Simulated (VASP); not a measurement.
# C (Cmme) in VASP: a series of runs

C is run at these levels: PBE; tasks: single point.

All numbers are computed with VASP 6.6.1; they aren't measurements. Logs are shortened: lines on timing, memory, paths and dates and some standing lists are left out, and cuts for length are marked.

## (1) The cell of the first run

It takes space group Cmme (No. 67, orthorhombic). The conventional cell has a = 2.379 Å, b = 4.232 Å, c = 8.626 Å, α = 90.00°, β = 90.00°, γ = 90.00°. C (site symmetry m) has 3 C at 1.38 to 1.41 Å within 1.8 Å.

## (2) Single point, PBE (10.86 Å³/atom)

File INCAR:

```
SYSTEM = C
PREC = Accurate
ENCUT = 520
EDIFF = 1E-6
ISMEAR = 0
SIGMA = 0.15
LREAL = .False.
LASPH = .True.
NELM = 80
ALGO = Normal
ISIF = 2
LWAVE = .False.
LCHARG = .True.
GGA = PE
LELF = .True.
LVHAR = .True.
NBANDS = 16
```

File KPOINTS:

```
Automatic mesh
0
Gamma
  21 21 6
  0 0 0
```

File POSCAR:

```
C
1.0
    1.1895448195     -2.1161666485      0.0000000000
    1.1895448195      2.1161666485      0.0000000000
    0.0000000000      0.0000000000      8.6259941255
C
4
Direct
    0.0833329406      0.9166670594      0.7503043452
    0.5833329406      0.4166670594      0.2496956548
    0.9166670594      0.0833329406      0.2496956548
    0.4166670594      0.5833329406      0.7503043452
```

Potentials or basis: VASP PAW PBE potentials, release 64 (C).

On the command line:

```sh
$ cat potpaw_PBE.64/C/POTCAR > POTCAR
$ mpirun -np 1 vasp_std > vasp.out
```

OUTCAR:

```text
SYSTEM = C
   PREC = Accurate
   ENCUT = 520
   EDIFF = 1E-6
   ISMEAR = 0
   LREAL = .False.
   LASPH = .True.
   NELM = 80
   ISIF = 2
   GGA = PE

 ion  position               nearest neighbor table
   1  0.083  0.917  0.750-   4 1.38   4 1.38   4 1.41
   2  0.583  0.417  0.250-   3 1.38   3 1.38   3 1.41
   3  0.917  0.083  0.250-   2 1.38   2 1.38   2 1.41
   4  0.417  0.583  0.750-   1 1.38   1 1.38   1 1.41

  LATTYP: Found a base centered orthorhombic cell.
 ALAT       =     2.3790896390
 B/A-ratio  =     1.7789717662
 C/A-ratio  =     3.6257541473

  Lattice vectors:

 A1 = (   1.1895448195,  -2.1161666485,   0.0000000000)
 A2 = (   1.1895448195,   2.1161666485,   0.0000000000)
 A3 = (   0.0000000000,   0.0000000000,   8.6259941255)

Analysis of symmetry for initial positions (statically):
=====================================================================
 Subroutine PRICEL returns:
 Original cell was already a primitive cell.

 Routine SETGRP: Setting up the symmetry group for a
 base centered orthorhombic supercell.

 Subroutine GETGRP returns: Found  8 space group operations
 (whereof  4 operations were pure point group operations)
 out of a pool of  8 trial point group operations.

The static configuration has the point symmetry C_2h.
 The point group associated with its full space group is D_2h.

Analysis of symmetry for dynamics (positions and initial velocities):
=====================================================================
 Subroutine PRICEL returns:
 Original cell was already a primitive cell.

 Routine SETGRP: Setting up the symmetry group for a
 base centered orthorhombic supercell.

 Subroutine GETGRP returns: Found  8 space group operations
 (whereof  4 operations were pure point group operations)
 out of a pool of  8 trial point group operations.

The dynamic configuration has the point symmetry C_2h.
 The point group associated with its full space group is D_2h.

 Subroutine INISYM returns: Found  8 space group operations
 (whereof  4 operations are pure point group operations),
 and found     1 'primitive' translations

----------------------------------------------------------------------------------------

                                     Primitive cell

  volume of cell :      43.4280

  direct lattice vectors                    reciprocal lattice vectors
     1.189544820 -2.116166649  0.000000000     0.420328845 -0.236276288  0.000000000
     1.189544820  2.116166649  0.000000000     0.420328845  0.236276288  0.000000000
     0.000000000  0.000000000  8.625994126     0.000000000  0.000000000  0.115928667

  length of vectors
     2.427586901  2.427586901  8.625994126     0.482185464  0.482185464  0.115928667

  position of ions in fractional coordinates (direct lattice)
     0.083332941  0.916667059  0.750304345
     0.583332941  0.416667059  0.249695655
     0.916667059  0.083332941  0.249695655
     0.416667059  0.583332941  0.750304345

  ion indices of the primitive-cell ions
   primitive index   ion index
                 1           1
                 2           2
                 3           3
                 4           4

----------------------------------------------------------------------------------------

 KPOINTS: Automatic mesh

Automatic generation of k-mesh.
 Grid dimensions read from file:
 generate k-points for:   21   21    6

 Generating k-lattice:

  Cartesian coordinates                     Fractional coordinates (reciprocal lattice)
     0.020015659 -0.011251252  0.000000000     0.047619048 -0.000000000  0.000000000
     0.020015659  0.011251252  0.000000000    -0.000000000  0.047619048  0.000000000
     0.000000000  0.000000000  0.019321444     0.000000000  0.000000000  0.166666667

  Length of vectors
     0.022961213  0.022961213  0.019321444

  Shift w.r.t. Gamma in fractional coordinates (k-lattice)
     0.000000000  0.000000000  0.000000000

 Subroutine IBZKPT returns following result:
 ===========================================

 Found    484 irreducible k-points:

 Following reciprocal coordinates:
            Coordinates               Weight
  0.000000  0.000000  0.000000      1.000000
  0.047619 -0.000000  0.000000      4.000000
  0.095238 -0.000000  0.000000      4.000000
  0.142857  0.000000  0.000000      4.000000
  0.190476 -0.000000  0.000000      4.000000
  0.238095 -0.000000  0.000000      4.000000
[... 16 lines left out ...]
 -0.428571  0.047619  0.000000      4.000000
 -0.380952  0.047619  0.000000      4.000000
 [... further k-points ...]
   k-points           NKPTS =    484   k-points in BZ     NKDIM =    484   number of bands    NBANDS=     16
   number of dos      NEDOS =    301   number of ions     NIONS =      4
   total plane-waves  NPLWV =  20736
   dimension x,y,z NGX =    18 NGY =   18 NGZ =   64
   dimension x,y,z NGXF=    36 NGYF=   36 NGZF=  128
   ions per type =               4
   NGX,Y,Z   is equivalent  to a cutoff of  12.33, 12.33, 12.33 a.u.
   NGXF,Y,Z  is equivalent  to a cutoff of  24.65, 24.65, 24.67 a.u.
 SYSTEM =  C
   PREC   = accura    normal or accurate (medium, high low for compatibility)
   ISTART =      0    job   : 0-new  1-cont  2-samecut
   ICHARG =      2    charge: 1-file 2-atom 10-const
   ISPIN  =      1    spin polarized calculation?
   LNONCOLLINEAR =      F non collinear calculations
   LSORBIT =      F    spin-orbit coupling
   LASPH  =      T    aspherical Exc in radial PAW
   ENCUT  =  520.0 eV  38.22 Ry    6.18 a.u.   4.51  4.51 16.04*2*pi/ulx,y,z
   NELM   =     80;   NELMIN=  2; NELMDL= -5     # of ELM steps
   EDIFF  = 0.1E-05   stopping-criterion for ELM
   LREAL  =      F    real-space projection
   EDIFFG = 0.1E-04   stopping-criterion for IOM
   NSW    =      0    number of steps for IOM
   IBRION =     -1    ionic relax: 0-MD 1-quasi-New 2-CG
   NFREE  =      0    steps in history (QN), initial steepest desc. (CG)
   ISIF   =      2    stress and relaxation
   ISYM   =      2    0-nonsym 1-usesym 2-fastsym
   POTIM  = 0.5000    time-step for ionic-motion
   TEBEG  =    0.0;   TEEND  =   0.0 temperature during run
   PSTRESS=    0.0 pullay stress
   NELECT =      16.0000    total number of electrons
   NUPDOWN=      -1.0000    fix difference up-down
   EMIN   =  10.00;   EMAX   =-10.00  energy-range for DOS
   EFERMI =   0.00;   METHOD = LEGACY
   ISMEAR =     0;   SIGMA  =   0.15  broadening in eV -4-tet -1-fermi 0-gaus
   EFERMI_NEDOS =   21; number of points for ismear=-14 and -15
   IALGO  =     38    algorithm
   IMIX   =      4    mixing-type and parameters
     AMIX     =   0.40;   BMIX     =  1.00
     AMIX_MAG =   1.60;   BMIX_MAG =  1.00
  volume/ion in A,a.u.               =      10.86        73.27
  Fermi-wavevector in a.u.,A,eV,Ry     =   1.173613  2.217807 18.740220  1.377367
  Thomas-Fermi vector in A             =   2.310023
   LORBIT       =      0    0 simple, 1 ext, 2 COOP (PROOUT), +10 PAW based schemes
   GGA     = PE    functional components
   LHFCALC =     F    Hartree Fock is set to
   AEXX    =    0.0000 exact exchange contribution
   IVDW    =     0    specifies the selected vdW correction
   LEPSILON=     F    determine dielectric tensor
   LRPA    =     F    only Hartree local field effects (RPA)
 non-spin polarized calculation
 Gauss-broadening in eV      SIGMA  =   0.15
  energy-cutoff  :      520.00
  volume of cell :       43.43
 maximum number of plane-waves:      1196
 NGX is ok and might be reduce to    18

 number of electron      16.0000002 magnetization

 Free energy of the ion-electron system (eV)
  ---------------------------------------------------
  ext. energy  EPLUGINS =         0.00000000
  ---------------------------------------------------
  free energy    TOTEN  =       -36.71418478 eV

  energy without entropy =      -36.71372245  energy(sigma->0) =      -36.71395362

 E-fermi :   3.1022     XC(G=0):  -8.7578

 val. band max:        3.0185363962   @ k =   0.3333   0.3333   0.0000
 cond. band min:       3.2316936096   @ k =   0.3333   0.3333   0.0000
 fundamental gap:      0.2131572134
 Fermi energy:         3.1022232286

 k-point     1 :       0.0000    0.0000    0.0000
  band No.  band energies     occupation
      1     -17.0045      2.00000
      2     -16.9743      2.00000
      3      -5.2103      2.00000
      4      -4.7837      2.00000
      5      -0.0054      2.00000
      6      -0.0044      2.00000
[... 8 lines left out ...]
     15      12.9505      0.00000
     16      15.3404      0.00000

 k-point     2 :       0.0476   -0.0000    0.0000
  band No.  band energies     occupation
      1     -16.9479      2.00000
      2     -16.9178      2.00000
      3      -5.1411      2.00000
      4      -4.7157      2.00000
      5      -0.1609      2.00000
      6      -0.1602      2.00000
[... 8 lines left out ...]
     15      13.0416      0.00000
     16      15.1345      0.00000

 k-point     3 :       0.0952   -0.0000    0.0000
  band No.  band energies     occupation
      1     -16.7783      2.00000
      2     -16.7487      2.00000
      3      -4.9340      2.00000
      4      -4.5123      2.00000
      5      -0.7346      2.00000
      6      -0.7330      2.00000
[... 8 lines left out ...]
     15      13.2880      0.00000
     16      14.5425      0.00000

 k-point     4 :       0.1429    0.0000    0.0000
  band No.  band energies     occupation
      1     -16.4964      2.00000
      2     -16.4674      2.00000
      3      -4.5905      2.00000
      4      -4.1751      2.00000
      5      -1.6597      2.00000
      6      -1.6567      2.00000
[... 8 lines left out ...]
     15      13.6714      0.00000
     16      13.7633      0.00000
[... 324 lines left out ...]
 k-point    22 :      -0.4762    0.0476    0.0000
  band No.  band energies     occupation
      1     -12.0532      2.00000
      2     -12.0347      2.00000
      3      -9.7077      2.00000
      4      -9.6933      2.00000
      5      -3.8062      2.00000
      6      -3.8042      2.00000
[... 8 lines left out ...]
     15      15.5965      0.00000
     16      17.2040      0.00000

 k-point    23 :      -0.4286    0.0476    0.0000
  band No.  band energies     occupation
      1     -12.9943      2.00000
      2     -12.9734      2.00000
      3      -8.5190      2.00000
      4      -8.5062      2.00000
      5      -3.6446      2.00000
      6      -3.6426      2.00000
[... 8 lines left out ...]
     15      17.1314      0.00000
     16      17.6716      0.00000

 k-point    24 :      -0.3810    0.0476    0.0000
  band No.  band energies     occupation
      1     -13.8547      2.00000
      2     -13.8319      2.00000
      3      -7.2592      2.00000
      4      -7.2484      2.00000
      5      -3.3727      2.00000
      6      -3.3707      2.00000
[... 8 lines left out ...]
     15      16.6977      0.00000
     16      18.5666      0.00000

 [... further k-points ...]

------------------------ aborting loop because EDIFF is reached ----------------------------------------

  FORCE on cell =-STRESS in cart. coord.  units (eV):
  Direction    XX          YY          ZZ          XY          YZ          ZX
  --------------------------------------------------------------------------------------
  -------------------------------------------------------------------------------------
  Total        9.5744532      3.9340865     -0.0111102      0.0000000      0.0000000      0.0000000
  in kB      353.2276830    145.1391780     -0.4098874      0.0000000      0.0000000      0.0000000
  external PRESSURE =     165.9856579 kB  Pullay stress =       0.0000000 kB

 VOLUME and BASIS-vectors are now :
 -----------------------------------------------------------------------------
  energy-cutoff  :      520.00
  volume of cell :       43.43
      direct lattice vectors                 reciprocal lattice vectors
     1.189544820 -2.116166649  0.000000000     0.420328845 -0.236276288  0.000000000
     1.189544820  2.116166649  0.000000000     0.420328845  0.236276288  0.000000000
     0.000000000  0.000000000  8.625994126     0.000000000  0.000000000  0.115928667

 POSITION                                       TOTAL-FORCE (eV/Angst)
 -----------------------------------------------------------------------------------
      1.18954      1.76347      6.47212         0.000000     -0.420543     -0.000087
      1.18954     -0.35269      2.15387         0.000000     -0.420543      0.000087
      1.18954     -1.76347      2.15387         0.000000      0.420543      0.000087
      1.18954      0.35269      6.47212         0.000000      0.420543     -0.000087
 -----------------------------------------------------------------------------------
    total drift:                               -0.000000     -0.000000      0.000000

  FREE ENERGIE OF THE ION-ELECTRON SYSTEM (eV)
  ---------------------------------------------------
  free  energy   TOTEN  =       -36.7141847844 eV

  energy  without entropy=      -36.7137224512  energy(sigma->0) =      -36.71395362
```

It took 1.7 min on 1 thread of Intel Xeon 6975P-C (Granite Rapids), shared host; peak memory 0.33 GiB.

What came out:

* Free energy: -36.7142 eV
* Pressure: 16.6 GPa
* Largest force: 0.421 eV/Å

Forces in eV/Å, atoms in the order of the input:
```
C    0.000 -0.421  0.000
C    0.000 -0.421  0.000
C    0.000  0.421  0.000
C    0.000  0.421  0.000
```

Stress tensor (GPa, compression positive):
```
35.32  0.00  0.00
 0.00 14.51  0.00
 0.00  0.00 -0.04
```

Caveat: the stress differs along the axes, from -0 to 35 GPa; this functional lacks dispersion, which binds layers or chains, so the pressure and a relaxed spacing across them are unreliable.

## (3) Single point, PBE (10.86 Å³/atom)

File INCAR:

```
  PREC = Accurate
  ENCUT = 520
  EDIFF = 1E-6
  ISMEAR = 0
  SIGMA = 0.15
  LREAL = False
  LASPH = True
  NELM = 100
  ALGO = Normal
  ISIF = 2
  LWAVE = False
  LCHARG = True
  GGA = PE
  LELF = True
  LVHAR = True
  NBANDS = 16
```

File KPOINTS:

```
regular mesh
0
Gamma
  21 21 6
```

File POSCAR:

```
C
1.0
    1.1479639075     -2.1541510529      0.0000000000
    1.1479639075      2.1541510529      0.0000000000
    0.0000000000      0.0000000000      8.7808275126
C
4
Direct
    0.0833329406      0.9166670594      0.7503043452
    0.5833329406      0.4166670594      0.2496956548
    0.9166670594      0.0833329406      0.2496956548
    0.4166670594      0.5833329406      0.7503043452
```

Potentials or basis: VASP PAW PBE potentials, release 64 (C).

On the command line:

```sh
$ cat potpaw_PBE.64/C/POTCAR > POTCAR
$ mpirun -np 1 vasp_std > vasp.out
```

Wall time 2.1 min (1 thread of Intel Xeon 6975P-C (Granite Rapids), shared host); peak memory 0.34 GiB.

Results (log left out):

| Property | Result |
| --- | --- |
| Free energy | -36.2577 eV |
| Pressure | 24.5 GPa |
| Largest force | 1.403 eV/Å |

Forces in eV/Å, atoms in the order of the input:
```
C    0.000 -1.403  0.000
C    0.000 -1.403  0.000
C    0.000  1.403  0.000
C    0.000  1.403  0.000
```

Stress tensor (GPa, compression positive):
```
69.11  0.00  0.00
 0.00  4.41  0.00
 0.00  0.00 -0.08
```

Caveat: the stress differs along the axes, from -0 to 69 GPa; this functional lacks dispersion, which binds layers or chains, so the pressure and a relaxed spacing across them are unreliable; forces of over 1 eV/Å act on the atoms, so gaps and moduli don't describe the material at rest.

## (4) Single point, PBE (10.86 Å³/atom)

File INCAR:

```
PREC = Accurate
ENCUT = 520
EDIFF = 1E-6
ISMEAR = 0
SIGMA = 0.15
LREAL = F
LASPH = T
NELM = 80
ALGO = Normal
ISIF = 2
LWAVE = F
LCHARG = F
GGA = PE
NBANDS = 16
```

KPOINTS is that of step 3.

File POSCAR:

```
C
1.0
    1.2548773910     -2.0603434583      0.0000000000
    1.2548773910      2.0603434583      0.0000000000
    0.0000000000      0.0000000000      8.3984456428
C
4
Direct
    0.0833329406      0.9166670594      0.7503043452
    0.5833329406      0.4166670594      0.2496956548
    0.9166670594      0.0833329406      0.2496956548
    0.4166670594      0.5833329406      0.7503043452
```

On the command line:

```sh
$ cat potpaw_PBE.64/C/POTCAR > POTCAR
$ mpirun -np 1 vasp_std > vasp.out
```

Run time: 1.9 min. Hardware: 1 thread of Intel Xeon 6975P-C (Granite Rapids), shared host; peak memory 0.34 GiB.

It converged, with:

* Free energy: -36.7321 eV
* Pressure: 7.4 GPa
* Largest force: 0.827 eV/Å

Forces on the atoms (eV/Å):
```
C    0.000  0.827  0.000
C    0.000  0.827  0.000
C    0.000 -0.827  0.000
C    0.000 -0.827  0.000
```

Stress tensor (GPa, compression positive):
```
-9.23  0.00  0.00
 0.00 31.43  0.00
 0.00  0.00  0.03
```

Caveat: the stress differs along the axes, from -9 to 31 GPa; this functional lacks dispersion, which binds layers or chains, so the pressure and a relaxed spacing across them are unreliable.

## (5) The runs side by side

```tsv
cell	pressure (GPa)	largest force (eV/Å)
a = 2.428, b = 2.428, c = 8.626 Å, angles 90.0, 90.0, 121.3°, 4 atoms	16.6	0.42
a = 2.441, b = 2.441, c = 8.781 Å, angles 90.0, 90.0, 123.9°, 4 atoms	24.5	1.40
a = 2.412, b = 2.412, c = 8.398 Å, angles 90.0, 90.0, 117.3°, 4 atoms	7.4	0.83
```

Alike in all rows: task single point; level PBE; potentials or basis VASP PAW PBE potentials, release 64 (C); no spin polarisation; k mesh 21 × 21 × 6; cutoff (eV) 520; smearing gaussian 0.15 eV.

Caveats: this functional lacks dispersion, which binds layers or chains, so the pressure and a relaxed spacing across them are unreliable; the stress differs along the axes, from -0 to 35 GPa (at least some runs); the stress differs along the axes, from -0 to 69 GPa (at least some runs); forces of over 1 eV/Å act on the atoms, so gaps and moduli don't describe the material at rest (at least some runs); the stress differs along the axes, from -9 to 31 GPa (at least some runs).

Total energies depend on the potentials used, so only differences within one code and one set of settings carry meaning.
